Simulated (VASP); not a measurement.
**MgSnO2: single point with PBE**

The system is MgSnO2.

```xyz
4
Lattice="3.6220 0.0000 0.0000 0.0000 3.6220 0.0000 0.0000 0.0000 5.1400" Properties=species:S:1:pos:R:3 pbc="T T T"
Mg    1.8110    1.8110    2.5700
Sn    0.0000    0.0000    0.0000
O     0.0000    1.8110    1.2212
O     1.8110    0.0000    3.9188
```

The cell was generated, and may not be a known phase.

- Program: VASP 6.6.1
- Task: single point
- Functional: PBE
- Potentials or basis: VASP PAW PBE potentials, release 64 (Mg, Sn_d, O)
- Cutoff: 600 eV
- k mesh: 6 × 6 × 4
- Occupations: gaussian, width 0.1 eV
- Spin: no spin polarisation
- Dipole correction: no
- Further INCAR settings: ALGO = Normal; EDIFF = 1e-06; NBANDS = 22

```yaml
Pressure: -0.9 GPa
Largest_force: 1.917 eV/Å
Band_gap_on_the_k_mesh: zero (bands 14 and 15 overlap by 1.79 eV)
```

Forces in eV/Å, atoms in the order of the input:
```
Mg   0.000  0.000  0.000
Sn   0.000  0.000  0.000
O    0.000  0.000  1.917
O    0.000  0.000 -1.917
```

Stress tensor (GPa, compression positive):
```
 0.25  0.00  0.00
 0.00  0.25  0.00
 0.00  0.00 -3.22
```

Levels at points of the mesh, in eV from the Fermi level:
```csv
k point,band 12,band 13,band 14,band 15,band 16,band 17
"(0.00, 0.00, 0.00)",-4.38,-4.38,-4.27,-0.37,2.73,5.29
"(0.50, 0.00, 0.00)",-5.18,-4.49,-1.05,0.88,2.41,3.98
"(0.50, 0.50, 0.00)",-5.55,-4.97,-0.05,-0.05,0.62,4.94
"(0.00, 0.00, 0.50)",-4.58,-4.58,-2.00,-0.97,4.09,4.55
"(0.50, 0.00, 0.50)",-4.68,-4.49,-1.75,1.24,2.00,2.58
"(0.50, 0.50, 0.50)",-5.60,-5.55,0.82,1.36,1.36,4.36
```

It took 39 s on 1 thread of Intel Xeon 8259CL (shared host), peak memory 0.22 GiB.

Caveat: spin-orbit coupling is left out, which moves the levels of the heavy elements; forces of over 1 eV/Å act on the atoms, so gaps and moduli don't describe the material at rest.
